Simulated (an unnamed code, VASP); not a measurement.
**One calculation of AlN, two programs**

```
Al N
1.0
     0.00000    2.18488    2.18488
     2.18488    0.00000    2.18488
     2.18488    2.18488    0.00000
Al N
1 1
Direct
  0.00000 0.00000 0.00000
  0.75000 0.75000 0.75000
```

Alike in both runs: task single point; functional PBE; k mesh 8 × 8 × 8; no spin polarisation.

|  | VASP | unnamed code |
| --- | --- | --- |
| version | VASP 6.6.1 | unnamed code |
| potentials or method | VASP PAW PBE potentials, release 64 (Al, N) | plane waves |
| plane-wave cutoff (eV) | 600 | 420 |
| occupations | methfessel-paxton of order 1, width 0.5 eV | cold, width 0.5 eV |
| valence electrons in the cell | 8 | 8 |

|  | VASP | unnamed code | unnamed code less VASP |
| --- | --- | --- | --- |
| gap on the k mesh at the Fermi level (eV) | 3.32 | 3.33 | +0.005 |
| pressure (GPa) | 4.2 | 4.6 | +0.44 |

Run times:

|  | VASP | unnamed code |
| --- | --- | --- |
| wall time | not given | 0.86 s |
| run on | 1 core | 4 threads |
| processor | Intel Xeon 8481C | Arm Neoverse V1 |
| launch command | `mpirun -np 1 vasp_std > vasp.out` | `dft run input.yaml --threads 4 --pin off --max-ram 5529MiB --backend cpu --events-out ev --progress --plain --runs-dir out` |

Each run was timed once on a host shared with other jobs, which can slow it. A time includes anything else that the run computed. The unnamed code was a development build. These times show the scale of the cost.
